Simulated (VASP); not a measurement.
# CmTe (Pm-3m) in VASP: a series of runs, part 2 of 2

VASP 6.6.1.

## (4) Single point, PBE, collinear spin (28.77 Å³/atom)

This run uses another cell than the first one, of 28.77 Å³/atom.

Input file INCAR:

```
SYSTEM = CmTe
  ALGO = Fast
  EDIFF = 1E-6
  ENCUT = 520
  GGA = PE
  ISIF = 2
  ISMEAR = 0
  ISPIN = 2
  LASPH = .True.
  LCHARG = .True.
  LELF = .True.
  LMAXMIX = 6
  LORBIT = 11
  LREAL = .False.
  LVHAR = .True.
  LWAVE = .False.
  MAGMOM = 7.76 0
  NBANDS = 23
  NELM = 150
  PREC = Accurate
  SIGMA = 0.05
```

Input file KPOINTS:

```
k-points
0
Gamma
  10 10 10
  0 0 0
```

Input file POSCAR:

```
CmTe
1.0
    3.8605487117      0.0000000000      0.0000000000
    0.0000000000      3.8605487117      0.0000000000
    0.0000000000      0.0000000000      3.8605487117
Cm Te
1 1
Direct
    0.0000000000      0.0000000000      0.0000000000
    0.5000000000      0.5000000000      0.5000000000
```

Potentials or basis: VASP PAW PBE potentials, release 64 (Cm, Te).

Run with:

```bash
> cat potpaw_PBE.64/Cm/POTCAR potpaw_PBE.64/Te/POTCAR > POTCAR
> mpirun -np 1 vasp_std > vasp.out
```

OUTCAR:

```text
SYSTEM = CmTe
   EDIFF = 1E-6
   ENCUT = 520
   GGA = PE
   ISIF = 2
   ISMEAR = 0
   ISPIN = 2
   LASPH = .True.
   LORBIT = 11
   LREAL = .False.
   NELM = 150
   PREC = Accurate

 ion  position               nearest neighbor table
   1  0.000  0.000  0.000-   2 3.34   2 3.34   2 3.34   2 3.34   2 3.34   2 3.34   2 3.34   2 3.34

   2  0.500  0.500  0.500-   1 3.34   1 3.34   1 3.34   1 3.34   1 3.34   1 3.34   1 3.34   1 3.34

  LATTYP: Found a simple cubic cell.
 ALAT       =     3.8605487117

  Lattice vectors:

 A1 = (   3.8605487117,   0.0000000000,   0.0000000000)
 A2 = (   0.0000000000,   3.8605487117,   0.0000000000)
 A3 = (   0.0000000000,   0.0000000000,   3.8605487117)

Analysis of symmetry for initial positions (statically):
=====================================================================
 Subroutine PRICEL returns:
 Original cell was already a primitive cell.

 Routine SETGRP: Setting up the symmetry group for a
 simple cubic supercell.

 Subroutine GETGRP returns: Found 48 space group operations
 (whereof 48 operations were pure point group operations)
 out of a pool of 48 trial point group operations.

The static configuration has the point symmetry O_h .

Analysis of symmetry for dynamics (positions and initial velocities):
=====================================================================
 Subroutine PRICEL returns:
 Original cell was already a primitive cell.

 Routine SETGRP: Setting up the symmetry group for a
 simple cubic supercell.

 Subroutine GETGRP returns: Found 48 space group operations
 (whereof 48 operations were pure point group operations)
 out of a pool of 48 trial point group operations.

The dynamic configuration has the point symmetry O_h .

Analysis of structural, dynamic, and magnetic symmetry:
=====================================================================
 Subroutine PRICEL returns:
 Original cell was already a primitive cell.

 Routine SETGRP: Setting up the symmetry group for a
 simple cubic supercell.

 Subroutine GETGRP returns: Found 48 space group operations
 (whereof 48 operations were pure point group operations)
 out of a pool of 48 trial point group operations.

The overall configuration has the point symmetry O_h .

 Subroutine INISYM returns: Found 48 space group operations
 (whereof 48 operations are pure point group operations),
 and found     1 'primitive' translations

----------------------------------------------------------------------------------------

                                     Primitive cell

  volume of cell :      57.5370

  direct lattice vectors                    reciprocal lattice vectors
     3.860548712  0.000000000  0.000000000     0.259030535  0.000000000  0.000000000
     0.000000000  3.860548712  0.000000000     0.000000000  0.259030535  0.000000000
     0.000000000  0.000000000  3.860548712     0.000000000  0.000000000  0.259030535

  length of vectors
     3.860548712  3.860548712  3.860548712     0.259030535  0.259030535  0.259030535

[... 72 lines left out ...]
   ISTART =      0    job   : 0-new  1-cont  2-samecut
   ICHARG =      2    charge: 1-file 2-atom 10-const
   ISPIN  =      2    spin polarized calculation?
   LNONCOLLINEAR =      F non collinear calculations
   LSORBIT =      F    spin-orbit coupling
   LASPH  =      T    aspherical Exc in radial PAW
   ENCUT  =  520.0 eV  38.22 Ry    6.18 a.u.   7.18  7.18  7.18*2*pi/ulx,y,z
   NELM   =    150;   NELMIN=  2; NELMDL= -5     # of ELM steps
   EDIFF  = 0.1E-05   stopping-criterion for ELM
   LREAL  =      F    real-space projection
   EDIFFG = 0.1E-04   stopping-criterion for IOM
   NSW    =      0    number of steps for IOM
   IBRION =     -1    ionic relax: 0-MD 1-quasi-New 2-CG
   NFREE  =      0    steps in history (QN), initial steepest desc. (CG)
   ISIF   =      2    stress and relaxation
   ISYM   =      2    0-nonsym 1-usesym 2-fastsym
   POTIM  = 0.5000    time-step for ionic-motion
   TEBEG  =    0.0;   TEEND  =   0.0 temperature during run
   PSTRESS=    0.0 pullay stress
   NELECT =      24.0000    total number of electrons
   NUPDOWN=      -1.0000    fix difference up-down
   EMIN   =  10.00;   EMAX   =-10.00  energy-range for DOS
   EFERMI =   0.00;   METHOD = LEGACY
   ISMEAR =     0;   SIGMA  =   0.05  broadening in eV -4-tet -1-fermi 0-gaus
   EFERMI_NEDOS =   21; number of points for ismear=-14 and -15
   IALGO  =     68    algorithm
   IMIX   =      4    mixing-type and parameters
     AMIX     =   0.40;   BMIX     =  1.00
     AMIX_MAG =   1.60;   BMIX_MAG =  1.00
  volume/ion in A,a.u.               =      28.77       194.14
  Fermi-wavevector in a.u.,A,eV,Ry     =   1.223196  2.311506 20.357167  1.496210
  Thomas-Fermi vector in A             =   2.358316
   LORBIT       =     11    0 simple, 1 ext, 2 COOP (PROOUT), +10 PAW based schemes
   GGA     = PE    functional components
   LHFCALC =     F    Hartree Fock is set to
   AEXX    =    0.0000 exact exchange contribution
   IVDW    =     0    specifies the selected vdW correction
   LEPSILON=     F    determine dielectric tensor
   LRPA    =     F    only Hartree local field effects (RPA)
 spin polarized calculation
 RMM-DIIS sequential band-by-band and
 Gauss-broadening in eV      SIGMA  =   0.05
  energy-cutoff  :      520.00
  volume of cell :       57.54
 maximum number of plane-waves:      1596
 NGX is ok and might be reduce to    30
   NGX = 15   NGY = 15   NGZ = 15

 number of electron      23.9999998 magnetization       7.6954347

 Free energy of the ion-electron system (eV)
  ---------------------------------------------------
  ext. energy  EPLUGINS =         0.00000000
  ---------------------------------------------------
  free energy    TOTEN  =       -23.08894106 eV

  energy without entropy =      -23.08704705  energy(sigma->0) =      -23.08799406

 E-fermi :   9.7058     XC(G=0): -10.5727

 val. band max:        9.6893502852   @ k =   0.5000   0.5000   0.2000
 cond. band min:       9.7129980227   @ k =   0.5000   0.4000   0.2000
 fundamental gap:      0.0236477375
 Fermi energy:         9.7057692523

 spin component 1

 k-point     1 :       0.0000    0.0000    0.0000
  band No.  band energies     occupation
      1     -43.0474      1.00000
      2     -12.7604      1.00000
      3     -12.7604      1.00000
      4     -12.7604      1.00000
      5      -3.1012      1.00000
      6       6.0155      1.00000
[... 613 lines left out ...]
     22      15.6944      0.00000
     23      17.3402      0.00000

 [... further k-points ...]

 spin component 2

 k-point     1 :       0.0000    0.0000    0.0000
  band No.  band energies     occupation
      1     -39.2358      1.00000
      2      -9.8876      1.00000
      3      -9.8876      1.00000
      4      -9.8876      1.00000
      5      -2.9835      1.00000
      6       8.0159      1.00000
[... 613 lines left out ...]
     22      16.3929      0.00000
     23      18.2612      0.00000

 [... further k-points ...]

------------------------ aborting loop because EDIFF is reached ----------------------------------------

  FORCE on cell =-STRESS in cart. coord.  units (eV):
  Direction    XX          YY          ZZ          XY          YZ          ZX
  --------------------------------------------------------------------------------------
  -------------------------------------------------------------------------------------
  Total       -0.5055898     -0.5055898     -0.5055898      0.0000000     -0.0000000      0.0000000
  in kB      -14.0786739    -14.0786739    -14.0786739      0.0000000     -0.0000000      0.0000000
  external PRESSURE =     -14.0786739 kB  Pullay stress =       0.0000000 kB

 VOLUME and BASIS-vectors are now :
 -----------------------------------------------------------------------------
  energy-cutoff  :      520.00
  volume of cell :       57.54
      direct lattice vectors                 reciprocal lattice vectors
     3.860548712  0.000000000  0.000000000     0.259030535  0.000000000  0.000000000
     0.000000000  3.860548712  0.000000000     0.000000000  0.259030535  0.000000000
     0.000000000  0.000000000  3.860548712     0.000000000  0.000000000  0.259030535

 POSITION                                       TOTAL-FORCE (eV/Angst)
 -----------------------------------------------------------------------------------
      0.00000      0.00000      0.00000         0.000000      0.000000      0.000000
      1.93027      1.93027      1.93027         0.000000      0.000000      0.000000
 -----------------------------------------------------------------------------------
    total drift:                               -0.000000     -0.000000     -0.000000

  FREE ENERGIE OF THE ION-ELECTRON SYSTEM (eV)
  ---------------------------------------------------
  free  energy   TOTEN  =       -23.0889410621 eV

  energy  without entropy=      -23.0870470495  energy(sigma->0) =      -23.08799406

 total charge

# of ion       s       p       d       f       tot
--------------------------------------------------
    1        2.156   6.212   0.750   6.990  16.108
    2        1.349   2.052   0.036   0.000   3.437
--------------------------------------------------
tot          3.505   8.264   0.786   6.990  19.545

 magnetization (x)

# of ion       s       p       d       f       tot
--------------------------------------------------
    1        0.043  -0.089   0.390   6.709   7.053
    2       -0.001  -0.054   0.013   0.000  -0.041
--------------------------------------------------
tot          0.043  -0.143   0.403   6.709   7.012
```

stdout:

```text
POSCAR found type information on POSCAR CmTe
 POSCAR found :  2 types and       2 ions
 scaLAPACK will be used
 LDA part: xc-table for (Slater+PW92), standard interpolation
 POSCAR, INCAR and KPOINTS ok, starting setup
 FFT: planning ... GRIDC
 FFT: planning ... GRID_SOFT
 FFT: planning ... GRID
 WAVECAR not read
 entering main loop
WARNING in EDDRMM: call to ZHEGV failed, returncode =   6  3     22
WARNING in EDDRMM: call to ZHEGV failed, returncode =   8  4     19
WARNING in EDDRMM: call to ZHEGV failed, returncode =   6  3     22
WARNING in EDDRMM: call to ZHEGV failed, returncode =   6  3     20
WARNING in EDDRMM: call to ZHEGV failed, returncode =   8  4     21
```

It took 3.4 min on 1 thread of AMD EPYC 9R45 (Zen 5), shared host; peak memory 0.27 GiB.

Results:

| Quantity | Value |
| --- | --- |
| Free energy | -23.0889 eV |
| Pressure | -1.4 GPa |
| Net moment | 7.70 μB per cell |
| Site moments | Cm +7.05; Te -0.04 μB |
| Valence electrons inside the program's atomic spheres | Cm 16.11; Te 3.44 |

Caveat: the magnetic or orbital state may not be the lowest; spin-orbit coupling is left out, which moves the levels of the heavy elements.

## (5) Summary

| cell | gap on the mesh (eV) | pressure (GPa) | moment (μB) |
| --- | --- | --- | --- |
| a = 3.854 Å, 2 atoms | none | -1.3 | 7.70 |
| a = 3.835 Å, 2 atoms | none | -0.4 | 7.70 |
| a = 3.861 Å, 2 atoms | none | -1.4 | 7.70 |

Alike in all rows: task single point; level PBE; potentials or basis VASP PAW PBE potentials, release 64 (Cm, Te); spin collinear; k mesh 10 × 10 × 10; cutoff (eV) 520; smearing gaussian 0.05 eV.

Caveats: the magnetic or orbital state may not be the lowest; spin-orbit coupling is left out, which moves the levels of the heavy elements.

Absolute energies hang on the potentials; compare differences alone.

The gap in the log of VASP goes by the Fermi energy; the results here count the filled bands.